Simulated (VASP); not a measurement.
Write the native input for VASP 6.6.1 that does the following.

```yaml
Task: relaxation of cell and atoms
Functional: PBE
Potentials_or_basis: VASP PAW PBE potentials, release 64 (B_h, P)
Cutoff: 1230 eV
k_mesh: 6 × 6 × 2
Occupations: gaussian, width 0.1 eV
Spin: no spin polarisation
Dipole_correction: no
Further_INCAR_settings: ALGO = Normal; EDIFF = 1e-07; IBRION = 2; EDIFFG = -0.04; NSW = 90; ISIF = 3
```

The structure of BP lies in POSCAR:

```
BP
1.0
    2.8858941900      0.0000000000      0.0000000000
   -1.4429470900      2.4992576800      0.0000000000
    0.0000000000      0.0000000000      7.6653677800
B P
2 2
Direct
    0.3333333300      0.6666666700      0.2500000000
    0.6666666700      0.3333333300      0.7500000000
    0.3333333300      0.6666666700      0.7500000000
    0.6666666700      0.3333333300      0.2500000000
```

The cell was generated, and may not be a known phase.

One way to write it, as run:

INCAR

```
PREC     = Accurate       # precision mode
ENCUT    = 1230           # plane-wave cutoff, eV
EDIFF    = 1E-7           # SCF threshold, eV
ISMEAR   = 0              # smearing method
SIGMA    = 0.1            # smearing width, eV
LREAL    = F              # projectors in reciprocal space
LASPH    = T              # aspherical terms in the spheres
NELM     = 120            # most SCF steps
ALGO     = Normal         # electronic algorithm
ISIF     = 3              # what is computed and relaxed
LWAVE    = F              # write WAVECAR
LCHARG   = F              # write CHGCAR
GGA      = PE             # functional
IBRION   = 2              # ionic algorithm
NSW      = 90             # ionic steps
EDIFFG   = -0.04          # ionic threshold
GGA_COMPAT= F            
NELMIN   = 4
```

KPOINTS

```
Automatic mesh
0
Gamma
  6 6 2
```

Potentials or basis: VASP PAW PBE potentials, release 64 (B_h, P).

The run is started by

```console
$ cat potpaw_PBE.64/B_h/POTCAR potpaw_PBE.64/P/POTCAR > POTCAR
$ mpirun -np 1 vasp_std > vasp.out
```

It gave:

| Quantity | Value |
| --- | --- |
| Relaxed volume | 21.35 Å³/atom |
| Relaxed cell | a = 3.215 Å, b = 3.215 Å, c = 9.541 Å, α = 90.00°, β = 90.00°, γ = 120.00° |
| Space group after relaxing (to 0.1 Å) | P6_3/mmc (No. 194) |
| Pressure after relaxing | -0.1 GPa |
| Band gap on the k mesh | 0.89 eV |

Caveat: the volume moved by over 15 % at a fixed basis, so the end points are rough; this functional lacks dispersion, which binds layers or chains, so the pressure and a relaxed spacing across them are unreliable.

Wall time 13 min on 1 thread of AMD EPYC 7571 (shared host), peak memory 0.32 GiB.
